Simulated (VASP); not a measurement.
# Si2HC2 in VASP: single point with LDA

Aim: the single point of Si2HC2 with LDA.

Program: VASP 6.6.1. These are calculated values, not measurements. Logs are shortened: lines on timing, memory, paths and dates and some standing lists are left out, and cuts for length are marked.

### 1 The cell of the first run

The cell holds a slab with vacuum, 10 atoms: a = 3.080 Å, b = 3.080 Å, c = 25.790 Å, α = 90.00°, β = 90.00°, γ = 120.00°.

### 2 Single point, LDA

Input file INCAR:

```
SYSTEM = Si2HC2
PREC = Accurate ; ENCUT = 520
EDIFF = 1E-6 ; ISMEAR = 0
SIGMA = 0.02 ; LREAL = .False.
LASPH = .True. ; NELM = 120
ALGO = Normal ; ISIF = 2
LWAVE = .False. ; LCHARG = .False.
LDIPOL = .True. ; IDIPOL = 3
DIPOL = 0.5 0.5 0.493 ; GGA = CA
NBANDS = 28 ; GGA_COMPAT = .False.
NELMDL = -8
```

Input file KPOINTS:

```
regular mesh
0
Gamma
  9 9 1
  0 0 0
```

Input file POSCAR:

```
Si2HC2
1.0
    3.0800000000      0.0000000000      0.0000000000
   -1.5400000000      2.6673582437      0.0000000000
    0.0000000000      0.0000000000     25.7900000000
C Si H
4 4 2
Direct
    0.0000000000      0.0000000000      0.3334625824
    0.3333333333      0.6666666667      0.4304707072
    0.6666666667      0.3333333333      0.5276243697
    0.3333333333      0.6666666667      0.6243301247
    0.3333333333      0.6666666667      0.3578906553
    0.6666666667      0.3333333333      0.4546913783
    0.3333333333      0.6666666667      0.5516017498
    0.0000000000      0.0000000000      0.6479522551
    0.0000000000      0.0000000000      0.7062396620
    0.0000000000      0.0000000000      0.2908103916
```

Potentials or basis: VASP PAW LDA potentials, release 64 (C, Si, H).

Launch:

```
cat potpaw_LDA.64/C/POTCAR potpaw_LDA.64/Si/POTCAR potpaw_LDA.64/H/POTCAR > POTCAR
mpirun -np 1 vasp_std > vasp.out
```

OUTCAR:

```text
SYSTEM = Si2HC2
   PREC = Accurate
   ENCUT = 520
   EDIFF = 1E-6
   ISMEAR = 0
   LREAL = .False.
   LASPH = .True.
   NELM = 120
   ISIF = 2
   GGA = CA
   NELMDL = -8

 ion  position               nearest neighbor table
   1  0.000  0.000  0.333-  10 1.10   5 1.89   5 1.89   5 1.89
   2  0.333  0.667  0.430-   5 1.87   6 1.88   6 1.88   6 1.88
   3  0.667  0.333  0.528-   6 1.88   7 1.88   7 1.88   7 1.88
   4  0.333  0.667  0.624-   7 1.88   8 1.88   8 1.88   8 1.88
   5  0.333  0.667  0.358-   2 1.87   1 1.89   1 1.89   1 1.89   6 3.07   6 3.07   6 3.07
   6  0.667  0.333  0.455-   3 1.88   2 1.88   2 1.88   2 1.88   5 3.07   5 3.07   5 3.07   7 3.07
                             7 3.07   7 3.07
   7  0.333  0.667  0.552-   4 1.88   3 1.88   3 1.88   3 1.88   8 3.06   8 3.06   8 3.06   6 3.07
                             6 3.07   6 3.07
   8  0.000  0.000  0.648-   9 1.50   4 1.88   4 1.88   4 1.88   7 3.06   7 3.06   7 3.06
   9  0.000  0.000  0.706-   8 1.50
  10  0.000  0.000  0.291-   1 1.10

  LATTYP: Found a hexagonal cell.
 ALAT       =     3.0800000000
 C/A-ratio  =     8.3733766234

  Lattice vectors:

 A1 = (   3.0800000000,   0.0000000000,   0.0000000000)
 A2 = (  -1.5400000000,   2.6673582437,   0.0000000000)
 A3 = (   0.0000000000,   0.0000000000,  25.7900000000)

Analysis of symmetry for initial positions (statically):
=====================================================================
 Subroutine PRICEL returns:
 Original cell was already a primitive cell.

 Routine SETGRP: Setting up the symmetry group for a
 hexagonal supercell.

 Subroutine GETGRP returns: Found  6 space group operations
 (whereof  6 operations were pure point group operations)
 out of a pool of 24 trial point group operations.

The static configuration has the point symmetry C_3v.

Analysis of symmetry for dynamics (positions and initial velocities):
=====================================================================
 Subroutine PRICEL returns:
 Original cell was already a primitive cell.

 Routine SETGRP: Setting up the symmetry group for a
 hexagonal supercell.

 Subroutine GETGRP returns: Found  6 space group operations
 (whereof  6 operations were pure point group operations)
 out of a pool of 24 trial point group operations.

The dynamic configuration has the point symmetry C_3v.

 Subroutine INISYM returns: Found  6 space group operations
 (whereof  6 operations are pure point group operations),
 and found     1 'primitive' translations

[... 116 lines left out ...]
     AMIX     =   0.40;   BMIX     =  1.00
     AMIX_MAG =   1.60;   BMIX_MAG =  1.00
  volume/ion in A,a.u.               =      21.19       142.98
  Fermi-wavevector in a.u.,A,eV,Ry     =   0.889624  1.681146 10.768079  0.791432
  Thomas-Fermi vector in A             =   2.011209
   LORBIT       =      0    0 simple, 1 ext, 2 COOP (PROOUT), +10 PAW based schemes
   GGA     = CA    functional components
   LHFCALC =     F    Hartree Fock is set to
   AEXX    =    0.0000 exact exchange contribution
   IVDW    =     0    specifies the selected vdW correction
   LEPSILON=     F    determine dielectric tensor
   LRPA    =     F    only Hartree local field effects (RPA)
 non-spin polarized calculation
 Gauss-broadening in eV      SIGMA  =   0.02
  energy-cutoff  :      520.00
  volume of cell :      211.88
 maximum number of plane-waves:      5734
 NGX is ok and might be reduce to    24
   NGX = 11   NGY = 11   NGZ = 95

 dipolmoment           0.000000      0.000000     -0.000591 electrons x Angstroem

 number of electron      34.0000000 magnetization

 dipolmoment           0.000000      0.000000      0.078852 electrons x Angstroem

 Free energy of the ion-electron system (eV)
  ---------------------------------------------------
  ext. energy  EPLUGINS =         0.00000000
  ---------------------------------------------------
  free energy    TOTEN  =       -73.35185738 eV

  energy without entropy =      -73.35185738  energy(sigma->0) =      -73.35185738

 E-fermi :   0.2678     XC(G=0):  -5.4723

 val. band max:        0.1490520855   @ k =   0.0000   0.0000   0.0000
 cond. band min:       2.6166277942   @ k =   0.4444  -0.0000   0.0000
 fundamental gap:      2.4675757087
 Fermi energy:         0.2678032214

 k-point     1 :       0.0000    0.0000    0.0000
  band No.  band energies     occupation
      1     -15.0688      2.00000
      2     -14.3507      2.00000
      3     -13.3340      2.00000
      4     -12.2220      2.00000
      5      -8.1114      2.00000
      6      -6.6909      2.00000
[... 361 lines left out ...]
     27       9.2349      0.00000
     28       9.3218      0.00000

------------------------ aborting loop because EDIFF is reached ----------------------------------------

 vacuum level on the upper side and lower side of the slab       (xc-potential included)         0.713        -0.954

  FORCE on cell =-STRESS in cart. coord.  units (eV):
  Direction    XX          YY          ZZ          XY          YZ          ZX
  --------------------------------------------------------------------------------------
  -------------------------------------------------------------------------------------
  Total       -1.7643105     -1.7643105     -0.1671233      0.0000000      0.0000000     -0.0000000
  in kB      -13.3414244    -13.3414244     -1.2637587      0.0000000      0.0000000     -0.0000000
  external PRESSURE =      -9.3155359 kB  Pullay stress =       0.0000000 kB

 VOLUME and BASIS-vectors are now :
 -----------------------------------------------------------------------------
  energy-cutoff  :      520.00
  volume of cell :      211.88
      direct lattice vectors                 reciprocal lattice vectors
     3.080000000  0.000000000  0.000000000     0.324675325  0.187451386  0.000000000
    -1.540000000  2.667358244  0.000000000     0.000000000  0.374902772  0.000000000
     0.000000000  0.000000000 25.790000000     0.000000000  0.000000000  0.038774719

 POSITION                                       TOTAL-FORCE (eV/Angst)
 -----------------------------------------------------------------------------------
      0.00000      0.00000      8.60000        -0.000000      0.000000      1.059532
     -0.00000      1.77824     11.10184        -0.000000      0.000000     -0.006201
      1.54000      0.88912     13.60743         0.000000      0.000000     -0.003760
     -0.00000      1.77824     16.10147        -0.000000      0.000000      0.000285
     -0.00000      1.77824      9.23000        -0.000000      0.000000     -0.863807
      1.54000      0.88912     11.72649        -0.000000     -0.000000      0.001881
     -0.00000      1.77824     14.22581         0.000000      0.000000      0.004283
      0.00000      0.00000     16.71069         0.000000      0.000000      0.023087
      0.00000      0.00000     18.21392         0.000000      0.000000      0.001636
      0.00000      0.00000      7.50000         0.000000      0.000000     -0.216937
 -----------------------------------------------------------------------------------
    total drift:                                0.000000     -0.000000      0.000425

  FREE ENERGIE OF THE ION-ELECTRON SYSTEM (eV)
  ---------------------------------------------------
  free  energy   TOTEN  =       -73.3518573800 eV

  energy  without entropy=      -73.3518573800  energy(sigma->0) =      -73.35185738

 vacuum level on the upper side and lower side of the slab         6.156         4.443
```

OSZICAR:

```text
N       E                     dE             d eps       ncg     rms          rms(c)
DAV:   1     0.172123407164E+03    0.17212E+03   -0.13405E+04   672   0.972E+02
DAV:   2    -0.598593263073E+02   -0.23198E+03   -0.22115E+03   928   0.211E+02
DAV:   3    -0.817590986437E+02   -0.21900E+02   -0.21679E+02   824   0.642E+01
[... 20 lines left out ...]
DAV:  24    -0.733518508158E+02   -0.17433E-04   -0.67083E-07   656   0.381E-03    0.449E-04
DAV:  25    -0.733518533896E+02   -0.25739E-05   -0.12290E-07   640   0.170E-03    0.402E-04
DAV:  26    -0.733518551289E+02   -0.17393E-05   -0.57899E-08   620   0.109E-03    0.234E-04
DAV:  27    -0.733518565141E+02   -0.13852E-05   -0.40965E-08   596   0.735E-04    0.124E-04
DAV:  28    -0.733518573800E+02   -0.86595E-06   -0.15492E-08   600   0.452E-04
   1 F= -.73351857E+02 E0= -.73351857E+02  d E =-.136168E-18
```

Run time: 3.1 min. Hardware: 1 thread of Intel Xeon 8481C, shared host; peak memory 0.28 GiB.

What came out:

```yaml
Free_energy: -73.3519 eV
Largest_force: 1.060 eV/Å
Band_gap_on_the_k_mesh: 2.47 eV (least direct gap 3.52 eV)
```

Forces on the atoms (eV/Å):
```
C    0.000  0.000  1.060
C    0.000  0.000 -0.006
C    0.000  0.000 -0.004
C    0.000  0.000  0.000
Si   0.000  0.000 -0.864
Si   0.000  0.000  0.002
Si   0.000  0.000  0.004
Si   0.000  0.000  0.023
H    0.000  0.000  0.002
H    0.000  0.000 -0.217
```
